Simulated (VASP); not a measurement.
# Li3Mg (Pm-3m) in VASP: further runs

The runs below take Li3Mg through relaxation of cell and atoms, single point, with LDA.

All numbers are computed with VASP 6.6.1; they aren't measurements. Logs are shortened: lines on timing, memory, paths and dates and some standing lists are left out, and cuts for length are marked.

## Step 1: The cell of the first run

Symmetry: Pm-3m, No. 221, cubic system. Conventional cell: a = 4.300 Å, b = 4.300 Å, c = 4.300 Å, α = 90.00°, β = 90.00°, γ = 90.00°. Within 4.0 Å of Mg (site symmetry m-3m) lie 12 Li at 3.04 Å. Li (site symmetry 4/mmm) has 4 Mg at 3.04 Å and 8 Li at 3.04 Å within 4.0 Å.

## Step 2: Relaxation of cell and atoms, LDA

Contents of INCAR:

```
SYSTEM = Li3Mg
PREC = Accurate
ENCUT = 750
EDIFF = 1E-7
ISMEAR = 1
SIGMA = 0.05
LREAL = .FALSE.
LASPH = .TRUE.
NELM = 120
ALGO = Normal
ISIF = 3
LWAVE = .FALSE.
LCHARG = .FALSE.
GGA = CA
IBRION = 2
NSW = 60
EDIFFG = -0.03
GGA_COMPAT = .FALSE.
NELMIN = 4
```

Contents of KPOINTS:

```
Automatic mesh
0
G
  5 5 5
  0 0 0
```

Contents of POSCAR:

```
Li3Mg
1.0
    4.3000000000      0.0000000000      0.0000000000
    0.0000000000      4.3000000000      0.0000000000
    0.0000000000      0.0000000000      4.3000000000
Mg Li
1 3
Direct
    0.0000000000      0.0000000000      0.0000000000
    0.0000000000      0.5000000000      0.5000000000
    0.5000000000      0.0000000000      0.5000000000
    0.5000000000      0.5000000000      0.0000000000
```

Potentials or basis: VASP PAW LDA potentials, release 64 (Mg, Li_sv).

Command:

```console
$ cat potpaw_LDA.64/Mg/POTCAR potpaw_LDA.64/Li_sv/POTCAR > POTCAR
$ mpirun -np 1 vasp_std > vasp.out
```

OUTCAR:

```text
SYSTEM = Li3Mg
   PREC = Accurate
   ENCUT = 750
   EDIFF = 1E-7
   ISMEAR = 1
   LREAL = .FALSE.
   LASPH = .TRUE.
   NELM = 120
   ISIF = 3
   GGA = CA
   IBRION = 2
   NSW = 60
   EDIFFG = -0.03
   NELMIN = 4

 ion  position               nearest neighbor table
   1  0.000  0.000  0.000-   2 3.04   3 3.04   4 3.04   2 3.04   3 3.04   2 3.04   4 3.04   2 3.04
                             3 3.04   4 3.04   3 3.04   4 3.04
   2  0.000  0.500  0.500-   1 3.04   1 3.04   1 3.04   1 3.04
   3  0.500  0.000  0.500-   1 3.04   1 3.04   1 3.04   1 3.04
   4  0.500  0.500  0.000-   1 3.04   1 3.04   1 3.04   1 3.04

  LATTYP: Found a simple cubic cell.
 ALAT       =     4.3000000000

  Lattice vectors:

 A1 = (   4.3000000000,   0.0000000000,   0.0000000000)
 A2 = (   0.0000000000,   4.3000000000,   0.0000000000)
 A3 = (   0.0000000000,   0.0000000000,   4.3000000000)

Analysis of symmetry for initial positions (statically):
=====================================================================
 Subroutine PRICEL returns:
 Original cell was already a primitive cell.

 Routine SETGRP: Setting up the symmetry group for a
 simple cubic supercell.

 Subroutine GETGRP returns: Found 48 space group operations
 (whereof 48 operations were pure point group operations)
 out of a pool of 48 trial point group operations.

The static configuration has the point symmetry O_h .

Analysis of symmetry for dynamics (positions and initial velocities):
=====================================================================
 Subroutine PRICEL returns:
 Original cell was already a primitive cell.

 Routine SETGRP: Setting up the symmetry group for a
 simple cubic supercell.

 Subroutine GETGRP returns: Found 48 space group operations
 (whereof 48 operations were pure point group operations)
 out of a pool of 48 trial point group operations.

The dynamic configuration has the point symmetry O_h .

 Subroutine INISYM returns: Found 48 space group operations
 (whereof 48 operations are pure point group operations),
 and found     1 'primitive' translations

----------------------------------------------------------------------------------------

                                     Primitive cell

  volume of cell :      79.5070

  direct lattice vectors                    reciprocal lattice vectors
     4.300000000  0.000000000  0.000000000     0.232558140  0.000000000  0.000000000
     0.000000000  4.300000000  0.000000000     0.000000000  0.232558140  0.000000000
     0.000000000  0.000000000  4.300000000     0.000000000  0.000000000  0.232558140

  length of vectors
     4.300000000  4.300000000  4.300000000     0.232558140  0.232558140  0.232558140

  position of ions in fractional coordinates (direct lattice)
     0.000000000  0.000000000  0.000000000
     0.000000000  0.500000000  0.500000000
     0.500000000  0.000000000  0.500000000
     0.500000000  0.500000000  0.000000000

  ion indices of the primitive-cell ions
   primitive index   ion index
                 1           1
                 2           2
                 3           3
                 4           4

----------------------------------------------------------------------------------------

 KPOINTS: Automatic mesh

Automatic generation of k-mesh.
 Grid dimensions read from file:
 generate k-points for:    5    5    5

 Generating k-lattice:

  Cartesian coordinates                     Fractional coordinates (reciprocal lattice)
     0.046511628  0.000000000  0.000000000     0.200000000  0.000000000  0.000000000
     0.000000000  0.046511628  0.000000000     0.000000000  0.200000000  0.000000000
     0.000000000  0.000000000  0.046511628     0.000000000  0.000000000  0.200000000

  Length of vectors
     0.046511628  0.046511628  0.046511628

  Shift w.r.t. Gamma in fractional coordinates (k-lattice)
     0.000000000  0.000000000  0.000000000

 Subroutine IBZKPT returns following result:
 ===========================================

 Found     10 irreducible k-points:

 Following reciprocal coordinates:
            Coordinates               Weight
  0.000000  0.000000  0.000000      1.000000
  0.200000  0.000000  0.000000      6.000000
  0.400000  0.000000  0.000000      6.000000
  0.200000  0.200000  0.000000     12.000000
  0.400000  0.200000  0.000000     24.000000
  0.400000  0.400000  0.000000     12.000000
  0.200000  0.200000  0.200000      8.000000
  0.400000  0.200000  0.200000     24.000000
  0.400000  0.400000  0.200000     24.000000
  0.400000  0.400000  0.400000      8.000000
   k-points           NKPTS =     10   k-points in BZ     NKDIM =     10   number of bands    NBANDS=      9
   number of dos      NEDOS =    301   number of ions     NIONS =      4
   total plane-waves  NPLWV =  64000
   dimension x,y,z NGX =    40 NGY =   40 NGZ =   40
   dimension x,y,z NGXF=    80 NGYF=   80 NGZF=   80
   ions per type =               1   3
   NGX,Y,Z   is equivalent  to a cutoff of  15.46, 15.46, 15.46 a.u.
   NGXF,Y,Z  is equivalent  to a cutoff of  30.93, 30.93, 30.93 a.u.
 SYSTEM =  Li3Mg
   PREC   = accura    normal or accurate (medium, high low for compatibility)
   ISTART =      0    job   : 0-new  1-cont  2-samecut
   ICHARG =      2    charge: 1-file 2-atom 10-const
   ISPIN  =      1    spin polarized calculation?
   LNONCOLLINEAR =      F non collinear calculations
   LSORBIT =      F    spin-orbit coupling
   LASPH  =      T    aspherical Exc in radial PAW
   ENCUT  =  750.0 eV  55.12 Ry    7.42 a.u.   9.60  9.60  9.60*2*pi/ulx,y,z
   NELM   =    120;   NELMIN=  4; NELMDL= -5     # of ELM steps
   EDIFF  = 0.1E-06   stopping-criterion for ELM
   LREAL  =      F    real-space projection
   EDIFFG = -.3E-01   stopping-criterion for IOM
   NSW    =     60    number of steps for IOM
   IBRION =      2    ionic relax: 0-MD 1-quasi-New 2-CG
   NFREE  =      1    steps in history (QN), initial steepest desc. (CG)
   ISIF   =      3    stress and relaxation
   ISYM   =      2    0-nonsym 1-usesym 2-fastsym
   POTIM  = 0.5000    time-step for ionic-motion
   TEBEG  =    0.0;   TEEND  =   0.0 temperature during run
   PSTRESS=    0.0 pullay stress
   NELECT =      11.0000    total number of electrons
   NUPDOWN=      -1.0000    fix difference up-down
   EMIN   =  10.00;   EMAX   =-10.00  energy-range for DOS
   EFERMI =   0.00;   METHOD = LEGACY
   ISMEAR =     1;   SIGMA  =   0.05  broadening in eV -4-tet -1-fermi 0-gaus
   EFERMI_NEDOS =   21; number of points for ismear=-14 and -15
   IALGO  =     38    algorithm
   IMIX   =      4    mixing-type and parameters
     AMIX     =   0.40;   BMIX     =  1.00
     AMIX_MAG =   1.60;   BMIX_MAG =  1.00
  volume/ion in A,a.u.               =      19.88       134.13
  Fermi-wavevector in a.u.,A,eV,Ry     =   0.846715  1.600059  9.754375  0.716926
  Thomas-Fermi vector in A             =   1.962106
   LORBIT       =      0    0 simple, 1 ext, 2 COOP (PROOUT), +10 PAW based schemes
   GGA     = CA    functional components
   LHFCALC =     F    Hartree Fock is set to
   AEXX    =    0.0000 exact exchange contribution
   IVDW    =     0    specifies the selected vdW correction
   LEPSILON=     F    determine dielectric tensor
   LRPA    =     F    only Hartree local field effects (RPA)
 conjugate gradient relaxation of ions
 non-spin polarized calculation
 Methfessel and Paxton  Order N= 1 SIGMA  =   0.05
  energy-cutoff  :      750.00
  volume of cell :       79.51
 maximum number of plane-waves:      3743
 NGX is ok and might be reduce to    40

--------------------------------------- Ionic step        1  -------------------------------------------

 number of electron      11.0000011 magnetization

 Free energy of the ion-electron system (eV)
  ---------------------------------------------------
  ext. energy  EPLUGINS =         0.00000000
  ---------------------------------------------------
  free energy    TOTEN  =        -8.08172145 eV

  energy without entropy =       -8.08276090  energy(sigma->0) =       -8.08206793

------------------------ aborting loop because EDIFF is reached ----------------------------------------

  FORCE on cell =-STRESS in cart. coord.  units (eV):
  Direction    XX          YY          ZZ          XY          YZ          ZX
  --------------------------------------------------------------------------------------
  -------------------------------------------------------------------------------------
  Total       -0.5052241     -0.5052241     -0.5052241     -0.0000000     -0.0000000     -0.0000000
  in kB      -10.1809717    -10.1809717    -10.1809717     -0.0000000     -0.0000000     -0.0000000
  external PRESSURE =     -10.1809717 kB  Pullay stress =       0.0000000 kB
[... 61 lines left out ...]
  energy  without entropy=       -8.0888564501  energy(sigma->0) =       -8.08870013

--------------------------------------- Ionic step        3  -------------------------------------------

 number of electron      11.0000008 magnetization

 Free energy of the ion-electron system (eV)
  ---------------------------------------------------
  ext. energy  EPLUGINS =         0.00000000
  ---------------------------------------------------
  free energy    TOTEN  =        -8.09444173 eV

  energy without entropy =       -8.09472916  energy(sigma->0) =       -8.09453754

 E-fermi :   1.4877     XC(G=0):  -7.8910

 val. band max:        1.4609375523   @ k =   0.2000   0.2000   0.2000
 cond. band min:       1.6365331984   @ k =   0.2000   0.2000   0.2000
 fundamental gap:      0.1755956461
 Fermi energy:         1.4877107248

 k-point     1 :       0.0000    0.0000    0.0000
  band No.  band energies     occupation
      1     -43.9149      2.00000
      2     -43.8875      2.00000
      3     -43.8875      2.00000
      4      -3.4167      2.00000
      5       2.5628      0.00000
      6       2.5628      0.00000
      7       2.5628      0.00000
      8       5.2647      0.00000
      9       5.4335      0.00000
[... 137 lines left out ...]
  FREE ENERGIE OF THE ION-ELECTRON SYSTEM (eV)
  ---------------------------------------------------
  free  energy   TOTEN  =        -8.0944417296 eV

  energy  without entropy=       -8.0947291575  energy(sigma->0) =       -8.09453754

 reached required accuracy - stopping structural energy minimisation
```

Wall time 21 s (1 thread of Intel Xeon 8481C, shared host); peak memory 0.21 GiB.

Results:

```yaml
Free_energy: -8.0944 eV
Relaxed_volume: 18.81 Å³/atom
Relaxed_cell: a = 4.221 Å, b = 4.221 Å, c = 4.221 Å, α = 90.00°, β = 90.00°, γ = 90.00°
Space_group_after_relaxing_to_0.1_Å: Pm-3m (No. 221)
Energy_gained_by_relaxing: 3.2 meV/atom
Ionic_steps: 3
Pressure_after_relaxing: 0.1 GPa
Band_gap_on_the_k_mesh: zero (an odd number of electrons rules out a gap without spin polarisation)
```

The path:
```
step  energy change (eV)  largest force (eV/Å)  pressure (GPa)  volume (Å³)
   1              0.0000                0.0000           -1.02        79.51
   2             -0.0069                0.0000           -0.69        78.06
   3             -0.0127                0.0000            0.05        75.23
```

Final structure:
```xyz
4
Lattice="4.2215 0.0000 0.0000 0.0000 4.2215 0.0000 0.0000 0.0000 4.2215" Properties=species:S:1:pos:R:3 pbc="T T T"
Mg    0.0000    0.0000    0.0000
Li    0.0000    2.1107    2.1107
Li    2.1107    0.0000    2.1107
Li    2.1107    2.1107    0.0000
```

## Step 3: Single point, LDA

This run uses another cell than the first one, of 18.99 Å³/atom.

Contents of INCAR:

```
SYSTEM = Li3Mg
PREC = Accurate ; ENCUT = 750
EDIFF = 1E-6 ; ISMEAR = 1
SIGMA = 0.05 ; LREAL = .False.
LASPH = .True. ; NELM = 120
ALGO = Normal ; ISIF = 2
LWAVE = .False. ; LCHARG = .False.
GGA = CA ; NBANDS = 14
GGA_COMPAT = .False.
```

Contents of KPOINTS:

```
Automatic mesh
0
Gamma
  5 5 5
  0 0 0
```

Contents of POSCAR:

```
Li3Mg
1.0
    4.2349052017      0.0000000000      0.0000000000
    0.0000000000      4.2349052017      0.0000000000
    0.0000000000      0.0000000000      4.2349052017
Mg Li
1 3
Direct
    0.0000000000      0.0000000000      0.0000000000
    0.0000000000      0.5000000000      0.5000000000
    0.5000000000      0.0000000000      0.5000000000
    0.5000000000      0.5000000000      0.0000000000
```

Potentials or basis: VASP PAW LDA potentials, release 64 (Mg, Li_sv).

Command:

```console
$ cat potpaw_LDA.64/Mg/POTCAR potpaw_LDA.64/Li_sv/POTCAR > POTCAR
$ mpirun -np 1 vasp_std > vasp.out
```

It took 9.3 s on 1 thread of Intel Xeon (Emerald Rapids), shared host; peak memory 0.2 GiB.

The run converged. Its results:

```yaml
Free_energy: -8.0924 eV
Pressure: -0.2 GPa
Band_gap_on_the_k_mesh: zero (an odd number of electrons rules out a gap without spin polarisation)
```

Levels at points of the mesh, in eV from the Fermi level:
```
           k point  band 2  band 3  band 4  band 5  band 6  band 7  band 8  band 9
(0.00, 0.00, 0.00)  -45.39  -45.39   -4.88    1.07    1.07    1.07    3.74    3.93
```

## Step 4: Single point, LDA

This run uses another cell than the first one, of 40.69 Å³/atom.

Contents of INCAR:

```
SYSTEM = Li3Mg
PREC     = Accurate       ! precision mode
ENCUT    = 750            ! plane-wave cutoff, eV
EDIFF    = 1E-6           ! SCF threshold, eV
ISMEAR   = 1              ! smearing method
SIGMA    = 0.05           ! smearing width, eV
LREAL    = .False.        ! projectors in reciprocal space
LASPH    = .True.         ! aspherical terms in the spheres
NELM     = 120            ! most SCF steps
ALGO     = Normal         ! electronic algorithm
ISIF     = 2              ! what is computed and relaxed
LWAVE    = .False.        ! write WAVECAR
LCHARG   = .False.        ! write CHGCAR
GGA      = CA             ! functional
NBANDS   = 14             ! bands
GGA_COMPAT= .False.
```

KPOINTS is that of step 3.

Contents of POSCAR:

```
Li3Mg
1.0
    5.4597975981      0.0000000000      0.0000000000
    0.0000000000      5.4597975981      0.0000000000
    0.0000000000      0.0000000000      5.4597975981
Mg Li
1 3
Direct
    0.0000000000      0.0000000000      0.0000000000
    0.5000000000      0.0000000000      0.0000000000
    0.0000000000      0.0000000000      0.5000000000
    0.0000000000      0.5000000000      0.0000000000
```

Command:

```console
$ cat potpaw_LDA.64/Mg/POTCAR potpaw_LDA.64/Li_sv/POTCAR > POTCAR
$ mpirun -np 1 vasp_std > vasp.out
```

It took 43 s on 1 thread of Intel Xeon (Emerald Rapids), shared host; peak memory 0.28 GiB.

It converged, with:

```
Free energy            : -5.3985 eV
Pressure               : 0.0 GPa
Band gap on the k mesh : zero (an odd number of electrons rules out a gap without spin polarisation)
```

Levels at points of the mesh, in eV from the Fermi level:
```tsv
k point	band 1	band 2	band 3	band 4	band 5	band 6	band 7	band 8	band 9	band 10
(0.00, 0.00, 0.00)	-46.59	-46.59	-46.59	-3.59	0.22	0.22	0.22	2.18	2.78	2.78
```

## Step 5: Overview

| task | cell | gap on the mesh (eV) | pressure (GPa) |
| --- | --- | --- | --- |
| relaxation of cell and atoms | relaxed from a = 4.300 Å, 4 atoms, atomic positions A | none | 0.1 |
| single point | a = 4.235 Å, 4 atoms, atomic positions A | none | -0.2 |
| single point | a = 5.460 Å, 4 atoms, atomic positions B | none | 0.0 |

Alike in all rows: level LDA; potentials or basis VASP PAW LDA potentials, release 64 (Mg, Li_sv); no spin polarisation; k mesh 5 × 5 × 5; cutoff (eV) 750; smearing methfessel-paxton 0.05 eV.

Absolute energies hang on the potentials; compare differences alone.

The gap in the log of VASP goes by the Fermi energy; the results here count the filled bands.